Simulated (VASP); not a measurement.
A run of VASP 6.6.1 is set up as follows.

Contents of POSCAR:

```
Ti
1.0
   -1.6299862453      1.6299862453      1.6299862453
    1.6299862453     -1.6299862453      1.6299862453
    1.6299862453      1.6299862453     -1.6299862453
Ti
1
Direct
    0.0000000000      0.0000000000      0.0000000000
```

Contents of INCAR.step1:

```
SYSTEM = Ti
PREC     = Accurate       ! precision mode
ENCUT    = 520            ! plane-wave cutoff, eV
EDIFF    = 1E-5           ! SCF threshold, eV
ISMEAR   = -1             ! smearing method
SIGMA    = 0.05           ! smearing width, eV
LREAL    = .False.        ! projectors in reciprocal space
LASPH    = .True.         ! aspherical terms in the spheres
NELM     = 80             ! most SCF steps
ALGO     = Normal         ! electronic algorithm
ISIF     = 2              ! what is computed and relaxed
LWAVE    = .True.         ! write WAVECAR
NBANDS   = 12             ! bands
GGA      = PE             ! functional
```

File INCAR.step2:

```
SYSTEM = Ti
PREC     = Accurate       ! precision mode
ENCUT    = 520            ! plane-wave cutoff, eV
EDIFF    = 1E-7           ! SCF threshold, eV
ISMEAR   = -1             ! smearing method
SIGMA    = 0.05           ! smearing width, eV
LREAL    = .False.        ! projectors in reciprocal space
LASPH    = .True.         ! aspherical terms in the spheres
NELM     = 80             ! most SCF steps
ALGO     = Normal         ! electronic algorithm
ISIF     = 2              ! what is computed and relaxed
LWAVE    = .False.        ! write WAVECAR
LCHARG   = .True.         ! write CHGCAR
METAGGA  = R2SCAN         ! meta-GGA
LHFCALC  = .True.         ! exact exchange
AEXX     = 0.1            ! exact-exchange fraction
LMIXTAU  = .True.       
PRECFOCK = Normal       
LELF     = .True.         ! ELF
LVHAR    = .True.       
NBANDS   = 12             ! bands
ISTART   = 1
```

File KPOINTS:

```
regular mesh
0
Gamma
  6 6 6
  0 0 0
```

Potentials or basis: VASP PAW PBE potentials, release 64 (Ti_sv).

The run is started by

```bash
$ cat potpaw_PBE.64/Ti_sv/POTCAR > POTCAR
$ cp INCAR.step1 INCAR
$ mpirun -np 1 vasp_std > vasp.out
$ cp INCAR.step2 INCAR
$ mpirun -np 1 vasp_std > vasp.out
```

Q: Estimate the band gap on the k mesh.

A: Zero (bands 6 and 7 overlap by 2.44 eV).

Q: Estimate the pressure.

A: 0.6 GPa.

Caveat: the k points lie up to 0.45 Å⁻¹ apart, too coarse for converged energies and pressures of a metal; the PAW data sets were made with another functional, which shifts forces and pressure a little.

The r2SCANh single point behind this took 11 min of wall time on one MPI rank of Intel Xeon Platinum 8259CL (Skylake/Cascade Lake). The host was shared with other jobs.
